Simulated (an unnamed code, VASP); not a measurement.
Two plane-wave programs on Al3N

```xyz
4
Lattice="2.8568 0.0000 0.0000 -1.4284 2.4740 0.0000 0.0000 0.0000 21.6014" Properties=species:S:1:pos:R:3 pbc="T T T"
Al    1.4284    0.8247    4.0000
Al    0.0000    1.6494    6.3007
Al    0.0000    0.0000    8.6014
N     0.4761    0.0000   11.5714
```

Alike in both runs: task single point; functional PBE; k mesh 9 × 9 × 1; occupations gaussian, width 0.1 eV; collinear spin.

|  | VASP | unnamed code |
| --- | --- | --- |
| version | VASP 6.6.1 | unnamed code |
| potentials or method | VASP PAW PBE potentials, release 64 (Al, N) | scalar-relativistic, plane waves, PAW |
| plane-wave cutoff (eV) | 520 | 420 |
| valence electrons in the cell | 14 | 14 |

|  | VASP | unnamed code | unnamed code less VASP |
| --- | --- | --- | --- |
| gap on the k mesh at the Fermi level (eV) | none | none | - |
| rms of the force components (eV/Å) | 0.266 | 0.266 | -0.0001 |
| net moment per atom (μB) | 0.62 | 0.62 | 0.000 |
| size of the moment on the site where the two differ most (μB) | 1.84 | 2.54 | +0.704 |

Site moments also hang on the region over which each program counts them. Atom by atom the forces differ by 0.000 eV/Å (rms over components). A gap of «none» marks a metal or a gap that the smearing closes.

Cost of the runs:

|  | VASP | unnamed code |
| --- | --- | --- |
| wall time | not given | 28 s |
| run on | 1 core | 1 thread |
| processor | Intel Xeon Platinum 8488C (Sapphire Rapids) | Intel Xeon Platinum 8259CL (Skylake/Cascade Lake) |
| launch command | `mpirun -np 1 vasp_std > vasp.out` | `dft run input.yaml --threads 1 --pin off --max-ram 3072MiB --backend cpu --events-out ev --progress --plain --runs-dir out` |

Each time is that of a single run on a shared host, so it is rough. A time includes anything else that the run computed. The unnamed code was a development build. These times show the scale of the cost.
